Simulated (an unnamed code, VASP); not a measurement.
## CoSi in VASP and in the unnamed code

Contents of INCAR:

```
SYSTEM = CoSi
  PREC = Accurate
  ENCUT = 520
  EDIFF = 1E-7
  ISMEAR = 0
  SIGMA = 0.15
  LREAL = .False.
  LASPH = .True.
  NELM = 100
  ALGO = Normal
  ISIF = 2
  LWAVE = .False.
  LCHARG = .True.
  GGA = PE
  LELF = .True.
  LVHAR = .True.
  NBANDS = 36
```

File KPOINTS:

```
regular mesh
0
Gamma
  10 10 10
  0 0 0
```

File POSCAR:

```
CoSi
1.0
    4.4308490675      0.0000000000      0.0000000000
    0.0000000000      4.4308490675      0.0000000000
    0.0000000000      0.0000000000      4.4308490675
Co Si
4 4
Direct
    0.1293826242      0.1293826242      0.1293826242
    0.3706173758      0.8706173758      0.6293826242
    0.6293826242      0.3706173758      0.8706173758
    0.8706173758      0.6293826242      0.3706173758
    0.8418380295      0.8418380295      0.8418380295
    0.6581619705      0.1581619705      0.3418380295
    0.3418380295      0.6581619705      0.1581619705
    0.1581619705      0.3418380295      0.6581619705
```

Input for the unnamed code:

```yaml
crystal:
  lattice:
    - [4.4308490675, 0.0, 0.0]
    - [0.0, 4.4308490675, 0.0]
    - [0.0, 0.0, 4.4308490675]
  atoms:
    - { symbol: Co, position: [0.1293826242, 0.1293826242, 0.1293826242] }
    - { symbol: Co, position: [0.3706173758, 0.8706173758, 0.6293826242] }
    - { symbol: Co, position: [0.6293826242, 0.3706173758, 0.8706173758] }
    - { symbol: Co, position: [0.8706173758, 0.6293826242, 0.3706173758] }
    - { symbol: Si, position: [0.8418380295, 0.8418380295, 0.8418380295] }
    - { symbol: Si, position: [0.6581619705, 0.1581619705, 0.3418380295] }
    - { symbol: Si, position: [0.3418380295, 0.6581619705, 0.1581619705] }
    - { symbol: Si, position: [0.1581619705, 0.3418380295, 0.6581619705] }
basis:
  ecutwfc: 420
kpoints:
  mp_grid: { grid: [10, 10, 10] }
hamiltonian:
  xc: pbe
scf:
  occupations: { method: gaussian, width: 0.15 }
output:
  forces: true
  stress: true
  eigenvalues: true
```

Change from the starting cell: mode 4 (185.2 1/cm) frozen in, largest displacement -0.120 Å.

Alike in both runs: task single point; functional PBE; k mesh 10 × 10 × 10; occupations gaussian, width 0.15 eV; no spin polarisation.

```csv
,VASP,unnamed code
version,VASP 6.6.1,unnamed code
potentials or method,"VASP PAW PBE potentials, release 64 (Co, Si)","scalar-relativistic, plane waves, PAW"
plane-wave cutoff (eV),520,420
valence electrons in the cell,52,84
```

```csv
,VASP,unnamed code,unnamed code less VASP
gap on the k mesh at the Fermi level (eV),none,none,-
pressure (GPa),3.9,4.0,+0.05
rms of the force components (eV/Å),0.369,0.360,-0.0086
```

Atom by atom the forces differ by 0.009 eV/Å (rms over components). A gap of «none» marks a metal or a gap that the smearing closes. The functional is the same, so the differences come from potentials, cutoffs and numerics. VASP's potentials hold 52 valence electrons a cell and the unnamed code's 84, so a difference there can come from the potentials and not from the codes.

How long it took:

- unnamed code: 14 s of wall time on 2 threads of an Intel Xeon at 2.7 GHz, started by `dft run input.yaml --threads 2 --pin off --max-ram 5120MiB --backend cpu --events-out ev --progress --plain --runs-dir out`.

Each run was timed once on a host shared with other jobs, which can slow it. A run may also have computed things that aren't shown. The unnamed code was a development build. These times show the scale of the cost.
